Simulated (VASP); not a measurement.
# MgO (Fm-3m) in VASP: a series of runs

Aim: see how the results for MgO move with the level of theory and the settings. Levels: LDA, PBE. Tasks: density of states, vibrations by perturbation theory, elastic constants.

Everything below comes from runs of VASP 6.6.1. Logs are shortened: lines on timing, memory, paths and dates and some standing lists are left out, and cuts for length are marked.

### 1 The cell of the first run

It takes space group Fm-3m (No. 225, cubic). The conventional cell has a = 4.254 Å, b = 4.254 Å, c = 4.254 Å, α = 90.00°, β = 90.00°, γ = 90.00°. Mg (site symmetry m-3m) has 6 O at 2.13 Å within 2.8 Å. Within 2.8 Å of O (site symmetry m-3m) lie 6 Mg at 2.13 Å.

### 2 Density of states, LDA

Contents of POSCAR:

```
MgO
1.0
    0.0000000000      2.1268522620      2.1268522620
    2.1268522620      0.0000000000      2.1268522620
    2.1268522620      2.1268522620      0.0000000000
Mg O
1 1
Direct
    0.0000000000      0.0000000000      0.0000000000
    0.5000000000      0.5000000000      0.5000000000
```

Contents of INCAR.step1:

```
SYSTEM = MgO
PREC = Accurate
ENCUT = 520
EDIFF = 1E-7
ISMEAR = 0
SIGMA = 0.02
LREAL = .False.
LASPH = .True.
NELM = 60
ALGO = Normal
ISIF = 2
LWAVE = .False.
LCHARG = .True.
NBANDS = 11
```

Contents of KPOINTS.step1:

```
regular mesh
0
Gamma
  10 10 10
  0 0 0
```

Contents of INCAR.step2:

```
SYSTEM = MgO
PREC = Accurate
ENCUT = 520
EDIFF = 1E-7
ISMEAR = -5
SIGMA = 0.02
LREAL = .False.
LASPH = .True.
NELM = 60
ALGO = Normal
ISIF = 2
LWAVE = .False.
LCHARG = .False.
LORBIT = 10
NBANDS = 11
NEDOS = 1001
ICHARG = 11
```

Contents of KPOINTS.step2:

```
regular mesh
0
Gamma
  15 15 15
  0 0 0
```

Potentials or basis: VASP PAW LDA potentials, release 64 (Mg, O).

Started as:

```
$ cat potpaw_LDA.64/Mg/POTCAR potpaw_LDA.64/O/POTCAR > POTCAR
$ cp INCAR.step1 INCAR
$ cp KPOINTS.step1 KPOINTS
$ mpirun -np 1 vasp_std > vasp.out
$ cp INCAR.step2 INCAR
$ cp KPOINTS.step2 KPOINTS
$ mpirun -np 1 vasp_std > vasp.out
```

OUTCAR:

```text
SYSTEM = MgO
   PREC = Accurate
   ENCUT = 520
   EDIFF = 1E-7
   ISMEAR = -5
   LREAL = .False.
   LASPH = .True.
   NELM = 60
   ISIF = 2
   LORBIT = 10
   ICHARG = 11

 ion  position               nearest neighbor table
   1  0.000  0.000  0.000-   2 2.13   2 2.13   2 2.13   2 2.13   2 2.13   2 2.13
   2  0.500  0.500  0.500-   1 2.13   1 2.13   1 2.13   1 2.13   1 2.13   1 2.13

  LATTYP: Found a face centered cubic cell.
 ALAT       =     4.2537045240

  Lattice vectors:

 A1 = (   0.0000000000,   2.1268522620,   2.1268522620)
 A2 = (   2.1268522620,   0.0000000000,   2.1268522620)
 A3 = (   2.1268522620,   2.1268522620,   0.0000000000)

Analysis of symmetry for initial positions (statically):
=====================================================================
 Subroutine PRICEL returns:
 Original cell was already a primitive cell.

 Routine SETGRP: Setting up the symmetry group for a
 face centered cubic supercell.

 Subroutine GETGRP returns: Found 48 space group operations
 (whereof 48 operations were pure point group operations)
 out of a pool of 48 trial point group operations.

The static configuration has the point symmetry O_h .

Analysis of symmetry for dynamics (positions and initial velocities):
=====================================================================
 Subroutine PRICEL returns:
 Original cell was already a primitive cell.

 Routine SETGRP: Setting up the symmetry group for a
 face centered cubic supercell.

 Subroutine GETGRP returns: Found 48 space group operations
 (whereof 48 operations were pure point group operations)
 out of a pool of 48 trial point group operations.

The dynamic configuration has the point symmetry O_h .

 Subroutine INISYM returns: Found 48 space group operations
 (whereof 48 operations are pure point group operations),
 and found     1 'primitive' translations

----------------------------------------------------------------------------------------

                                     Primitive cell

  volume of cell :      19.2416

  direct lattice vectors                    reciprocal lattice vectors
     0.000000000  2.126852262  2.126852262    -0.235089202  0.235089202  0.235089202
     2.126852262  0.000000000  2.126852262     0.235089202 -0.235089202  0.235089202
     2.126852262  2.126852262  0.000000000     0.235089202  0.235089202 -0.235089202

  length of vectors
     3.007823314  3.007823314  3.007823314     0.407186441  0.407186441  0.407186441

  position of ions in fractional coordinates (direct lattice)
     0.000000000  0.000000000  0.000000000
     0.500000000  0.500000000  0.500000000

  ion indices of the primitive-cell ions
   primitive index   ion index
                 1           1
                 2           2

----------------------------------------------------------------------------------------

 KPOINTS: regular mesh

Automatic generation of k-mesh.
 Grid dimensions read from file:
 generate k-points for:   15   15   15

 Generating k-lattice:

  Cartesian coordinates                     Fractional coordinates (reciprocal lattice)
    -0.015672613  0.015672613  0.015672613     0.066666667  0.000000000  0.000000000
     0.015672613 -0.015672613  0.015672613     0.000000000  0.066666667  0.000000000
     0.015672613  0.015672613 -0.015672613     0.000000000  0.000000000  0.066666667

  Length of vectors
     0.027145763  0.027145763  0.027145763

  Shift w.r.t. Gamma in fractional coordinates (k-lattice)
     0.000000000  0.000000000  0.000000000

 TETIRR: Found    484 inequivalent tetrahedra from    20250

 Subroutine IBZKPT returns following result:
 ===========================================

 Found    120 irreducible k-points:

 Following reciprocal coordinates:
            Coordinates               Weight
  0.000000  0.000000  0.000000      1.000000
  0.066667  0.000000  0.000000      8.000000
  0.133333  0.000000  0.000000      8.000000
  0.200000  0.000000  0.000000      8.000000
  0.266667  0.000000  0.000000      8.000000
  0.333333  0.000000  0.000000      8.000000
[... 16 lines left out ...]
  0.133333  0.133333  0.000000      6.000000
  0.200000  0.133333  0.000000     24.000000
 [... further k-points ...]
   k-points           NKPTS =    120   k-points in BZ     NKDIM =    120   number of bands    NBANDS=     11
   number of dos      NEDOS =   1001   number of ions     NIONS =      2
   total plane-waves  NPLWV =  13824
   dimension x,y,z NGX =    24 NGY =   24 NGZ =   24
   dimension x,y,z NGXF=    48 NGYF=   48 NGZF=   48
   ions per type =               1   1
   NGX,Y,Z   is equivalent  to a cutoff of  13.27, 13.27, 13.27 a.u.
   NGXF,Y,Z  is equivalent  to a cutoff of  26.53, 26.53, 26.53 a.u.
 SYSTEM =  MgO
   PREC   = accura    normal or accurate (medium, high low for compatibility)
   ISTART =      0    job   : 0-new  1-cont  2-samecut
   ICHARG =     11    charge: 1-file 2-atom 10-const
   ISPIN  =      1    spin polarized calculation?
   LNONCOLLINEAR =      F non collinear calculations
   LSORBIT =      F    spin-orbit coupling
   LASPH  =      T    aspherical Exc in radial PAW
   ENCUT  =  520.0 eV  38.22 Ry    6.18 a.u.   5.59  5.59  5.59*2*pi/ulx,y,z
   NELM   =     60;   NELMIN=  2; NELMDL=  0     # of ELM steps
   EDIFF  = 0.1E-06   stopping-criterion for ELM
   LREAL  =      F    real-space projection
   EDIFFG = 0.1E-05   stopping-criterion for IOM
   NSW    =      0    number of steps for IOM
   IBRION =     -1    ionic relax: 0-MD 1-quasi-New 2-CG
   NFREE  =      0    steps in history (QN), initial steepest desc. (CG)
   ISIF   =      2    stress and relaxation
   ISYM   =      2    0-nonsym 1-usesym 2-fastsym
   POTIM  = 0.5000    time-step for ionic-motion
   TEBEG  =    0.0;   TEEND  =   0.0 temperature during run
   PSTRESS=    0.0 pullay stress
   NELECT =       8.0000    total number of electrons
   NUPDOWN=      -1.0000    fix difference up-down
   EMIN   =  10.00;   EMAX   =-10.00  energy-range for DOS
   EFERMI =   0.00;   METHOD = LEGACY
   ISMEAR =    -5;   SIGMA  =   0.02  broadening in eV -4-tet -1-fermi 0-gaus
   EFERMI_NEDOS =   21; number of points for ismear=-14 and -15
   IALGO  =     38    algorithm
   IMIX   =      4    mixing-type and parameters
     AMIX     =   0.40;   BMIX     =  1.00
     AMIX_MAG =   1.60;   BMIX_MAG =  1.00
  volume/ion in A,a.u.               =       9.62        64.92
  Fermi-wavevector in a.u.,A,eV,Ry     =   1.221868  2.308995 20.312962  1.492961
  Thomas-Fermi vector in A             =   2.357035
   LORBIT       =     10    0 simple, 1 ext, 2 COOP (PROOUT), +10 PAW based schemes
   GGA     = CA    functional components
   LHFCALC =     F    Hartree Fock is set to
   AEXX    =    0.0000 exact exchange contribution
   IVDW    =     0    specifies the selected vdW correction
   LEPSILON=     F    determine dielectric tensor
   LRPA    =     F    only Hartree local field effects (RPA)
 non-spin polarized calculation
 Fermi weights with tetrahedron method with Bloechl corrections
  energy-cutoff  :      520.00
  volume of cell :       19.24
 maximum number of plane-waves:       534

 number of electron       8.0000004 magnetization

 Free energy of the ion-electron system (eV)
  ---------------------------------------------------
  ext. energy  EPLUGINS =         0.00000000
  ---------------------------------------------------
  free energy    TOTEN  =       -13.39124908 eV

  energy without entropy =      -13.39124908  energy(sigma->0) =      -13.39124908

 E-fermi :   2.6886     XC(G=0): -11.4502

 val. band max:        2.6601892290   @ k =   0.0000   0.0000   0.0000
 cond. band min:       7.0344207831   @ k =   0.0000   0.0000   0.0000
 fundamental gap:      4.3742315541
 Fermi energy:         2.6885740542

 k-point     1 :       0.0000    0.0000    0.0000
  band No.  band energies     occupation
      1     -14.1901      2.00000
      2       2.6602      2.00000
      3       2.6602      2.00000
      4       2.6602      2.00000
      5       7.0344      0.00000
      6      18.0247      0.00000
      7      18.0247      0.00000
      8      18.0247      0.00000
      9      21.9732      0.00000
     10      23.5800      0.00000
     11      23.5800      0.00000

 k-point     2 :       0.0667    0.0000    0.0000
  band No.  band energies     occupation
      1     -14.1430      2.00000
      2       2.3451      2.00000
      3       2.6304      2.00000
      4       2.6304      2.00000
      5       7.3387      0.00000
      6      17.3686      0.00000
      7      18.1305      0.00000
      8      18.1305      0.00000
      9      22.8235      0.00000
     10      23.1353      0.00000
     11      23.1353      0.00000

 k-point     3 :       0.1333    0.0000    0.0000
  band No.  band energies     occupation
      1     -14.0069      2.00000
      2       1.5977      2.00000
      3       2.5475      2.00000
      4       2.5475      2.00000
      5       8.0443      0.00000
      6      16.2465      0.00000
      7      18.4029      0.00000
      8      18.4029      0.00000
      9      22.4552      0.00000
     10      22.4552      0.00000
     11      24.0499      0.00000
[... 267 lines left out ...]
 k-point    23 :       0.1333    0.1333    0.0000
  band No.  band energies     occupation
      1     -13.9486      2.00000
      2       1.5182      2.00000
      3       2.4025      2.00000
      4       2.4025      2.00000
      5       8.3706      0.00000
      6      15.7332      0.00000
      7      18.5511      0.00000
      8      18.5511      0.00000
      9      20.5796      0.00000
     10      24.1139      0.00000
     11      25.4407      0.00000

 k-point    24 :       0.2000    0.1333    0.0000
  band No.  band energies     occupation
      1     -13.7965      2.00000
      2       0.9446      2.00000
      3       2.2744      2.00000
      4       2.2810      2.00000
      5       9.0066      0.00000
      6      14.9954      0.00000
      7      18.6986      0.00000
      8      18.8117      0.00000
      9      19.8843      0.00000
     10      24.1051      0.00000
     11      26.1812      0.00000

 [... further k-points ...]
[... 5 lines left out ...]
  --------------------------------------------------------------------------------------
  -------------------------------------------------------------------------------------
  Total       -1.4147868     -1.4147868     -1.4147868     -0.0000000     -0.0000000     -0.0000000
  in kB     -117.8038830   -117.8038830   -117.8038830     -0.0000000     -0.0000000     -0.0000000
  external PRESSURE =    -117.8038830 kB  Pullay stress =       0.0000000 kB

 VOLUME and BASIS-vectors are now :
 -----------------------------------------------------------------------------
  energy-cutoff  :      520.00
  volume of cell :       19.24
      direct lattice vectors                 reciprocal lattice vectors
     0.000000000  2.126852262  2.126852262    -0.235089202  0.235089202  0.235089202
     2.126852262  0.000000000  2.126852262     0.235089202 -0.235089202  0.235089202
     2.126852262  2.126852262  0.000000000     0.235089202  0.235089202 -0.235089202

 POSITION                                       TOTAL-FORCE (eV/Angst)
 -----------------------------------------------------------------------------------
      0.00000      0.00000      0.00000         0.000000      0.000000      0.000000
      2.12685      2.12685      2.12685        -0.000000     -0.000000     -0.000000
 -----------------------------------------------------------------------------------
    total drift:                               -0.000000     -0.000000      0.000000

  FREE ENERGIE OF THE ION-ELECTRON SYSTEM (eV)
  ---------------------------------------------------
  free  energy   TOTEN  =       -13.3912490826 eV

  energy  without entropy=      -13.3912490826  energy(sigma->0) =      -13.39124908

 total charge

# of ion       s       p       d       tot
------------------------------------------
    1        0.150   0.179   0.074   0.403
    2        1.530   3.520   0.000   5.049
--------------------------------------------------
tot          1.680   3.698   0.074   5.452
```

It took 14 s on 1 thread of Intel Xeon Platinum 8375C at 2.90GHz (Ice Lake), shared host; peak memory 0.14 GiB.

Results:

* Valence electrons inside the program's atomic spheres: Mg 0.40; O 5.05

### 3 Vibrations by perturbation theory, PBE

Contents of INCAR:

```
ALGO = Normal
EDIFF = 1E-8
ENCUT = 520
GGA = PE
IBRION = 8
ISIF = 2
ISMEAR = 0
LASPH = T
LCHARG = T
LEPSILON = T
LREAL = F
LWAVE = F
NBANDS = 11
NELM = 60
NSW = 1
PREC = Accurate
SIGMA = 0.01
```

Contents of KPOINTS:

```
k-points
0
Gamma
  10 10 10
```

Contents of POSCAR:

```
MgO
1.0
    0.0000000000      2.1268779578      2.1268779578
    2.1268779578      0.0000000000      2.1268779578
    2.1268779578      2.1268779578      0.0000000000
Mg O
1 1
Direct
    0.0000000000      0.0000000000      0.0000000000
    0.5000000000      0.5000000000      0.5000000000
```

Potentials or basis: VASP PAW PBE potentials, release 64 (Mg, O).

Started as:

```
$ cat potpaw_PBE.64/Mg/POTCAR potpaw_PBE.64/O/POTCAR > POTCAR
$ mpirun -np 1 vasp_std > vasp.out
```

OUTCAR:

```text
EDIFF = 1E-8
   ENCUT = 520
   GGA = PE
   IBRION = 8
   ISIF = 2
   ISMEAR = 0
   LASPH = T
   LEPSILON = T
   LREAL = F
   NELM = 60
   NSW = 1
   PREC = Accurate

 ion  position               nearest neighbor table
   1  0.000  0.000  0.000-   2 2.13   2 2.13   2 2.13   2 2.13   2 2.13   2 2.13
   2  0.500  0.500  0.500-   1 2.13   1 2.13   1 2.13   1 2.13   1 2.13   1 2.13

  LATTYP: Found a face centered cubic cell.
 ALAT       =     4.2537559156
[... 665 lines left out ...]
      2.126878  2.126878  2.126878     0.000000    0.599294    0.494768
[... 21 lines left out ...]
   6 f/i=    0.010390 THz     0.065282 2PiTHz    0.346572 cm-1     0.042969 meV
             X         Y         Z           dx          dy          dz
      0.000000  0.000000  0.000000     0.000000    0.286162    0.722537
      2.126878  2.126878  2.126878     0.000000    0.231733    0.585108

--------------------------------------------------------------------------------------------------------

 MACROSCOPIC STATIC DIELECTRIC TENSOR IONIC CONTRIBUTION
 ------------------------------------------------------
           7.691431    -0.000000     0.000000
          -0.000000     7.691431    -0.000000
           0.000000    -0.000000     7.691431
 ------------------------------------------------------

 ELASTIC MODULI CONTR FROM IONIC RELAXATION (kBar)
 Direction    XX          YY          ZZ          XY          YZ          ZX
 --------------------------------------------------------------------------------
 XX           0.0000      0.0000      0.0000      0.0000      0.0000      0.0000
 YY           0.0000      0.0000      0.0000      0.0000      0.0000      0.0000
 ZZ           0.0000      0.0000      0.0000      0.0000      0.0000      0.0000
 XY           0.0000      0.0000      0.0000      0.0000      0.0000      0.0000
 YZ           0.0000      0.0000      0.0000      0.0000      0.0000      0.0000
 ZX           0.0000      0.0000      0.0000      0.0000      0.0000      0.0000
 --------------------------------------------------------------------------------

 PIEZOELECTRIC TENSOR IONIC CONTR  for field in x, y, z        (C/m^2)
          XX          YY          ZZ          XY          YZ          ZX
  --------------------------------------------------------------------------------
  x     0.00000     0.00000     0.00000     0.00000     0.00000     0.00000
  y     0.00000     0.00000     0.00000     0.00000     0.00000     0.00000
  z     0.00000     0.00000     0.00000     0.00000     0.00000     0.00000
```

Wall time 93 s (1 thread of Intel Xeon Platinum 8488C (Sapphire Rapids), shared host); peak memory 0.19 GiB.

Results:

```yaml
Electronic_dielectric_tensor_diagonal: 3.17
Born_charges_mean_of_the_diagonal: Mg +1.98; O -1.98 e
Highest_phonon_frequency_at_Γ_LO-TO_splitting_left_out: 368 cm⁻¹
```

Phonon frequencies in cm⁻¹ (negative: imaginary):
```
              q point        frequencies
(0.000, 0.000, 0.000)  0 0 0 368 368 368
```

Electronic dielectric tensor:
```
3.17 0.00 0.00
0.00 3.17 0.00
0.00 0.00 3.17
```

Born effective charge tensors (e):
atom 1, Mg
```
1.98 0.00 0.00
0.00 1.98 0.00
0.00 0.00 1.98
```
atom 2, O
```
-1.98  0.00  0.00
 0.00 -1.98  0.00
 0.00  0.00 -1.98
```

### 4 Elastic constants, PBE

Contents of INCAR:

```
SYSTEM = MgO
PREC = Accurate ; ENCUT = 600
EDIFF = 1E-8 ; ISMEAR = 0
SIGMA = 0.01 ; LREAL = .FALSE.
LASPH = .TRUE. ; NELM = 60
ALGO = Normal ; ISIF = 3
LWAVE = .FALSE. ; LCHARG = .TRUE.
GGA = PE ; NBANDS = 11
IBRION = 6 ; NFREE = 2
POTIM = 0.015 ; NSW = 1
```

Contents of KPOINTS:

```
regular mesh
0
G
  10 10 10
  0 0 0
```

POSCAR is that of step 3.

Started as:

```
$ cat potpaw_PBE.64/Mg/POTCAR potpaw_PBE.64/O/POTCAR > POTCAR
$ mpirun -np 1 vasp_std > vasp.out
```

Wall time 3.1 min (1 thread of Intel Xeon Platinum 8488C (Sapphire Rapids), shared host); peak memory 0.26 GiB.

The run converged. Its results:

- Elastic constants C11, C12, C44: 266, 89, 142 GPa
- Voigt bulk modulus: 148 GPa
- Highest phonon frequency at Γ, LO-TO splitting left out: 368 cm⁻¹

Phonon frequencies in cm⁻¹ (negative: imaginary):
```
              q point        frequencies
(0.000, 0.000, 0.000)  0 0 0 368 368 368
```

Elastic tensor in Voigt notation (GPa, in the Cartesian axes of the cell as first typed):
```
266  89  89   0   0   0
 89 266  89   0   0   0
 89  89 266   0   0   0
  0   0   0 142   0   0
  0   0   0   0 142   0
  0   0   0   0   0 142
```

Clamped-ion elastic tensor (GPa):
```
266  89  89   0   0   0
 89 266  89   0   0   0
 89  89 266   0   0   0
  0   0   0 142   0   0
  0   0   0   0 142   0
  0   0   0   0   0 142
```

On the elastic constants: the cell is under a tension of 0.97 GPa (a pressure of −0.97 GPa), the mean of the first three numbers on OUTCAR's first "in kB" line. That line isn't among those quoted here. By convention, VASP's IBRION = 6 tables give the curvature of the energy in logarithmic strain, while the moduli and stability follow from the slopes of stress against strain. In a stressed cell the two differ by the pressure in the nine constants of the upper-left block (C11, C12, …, C33). So 0.97 GPa was taken from those nine, and the others, such as C44, are unchanged. That makes C11 266 GPa in place of 267, and the Voigt bulk modulus 148 GPa in place of 149.
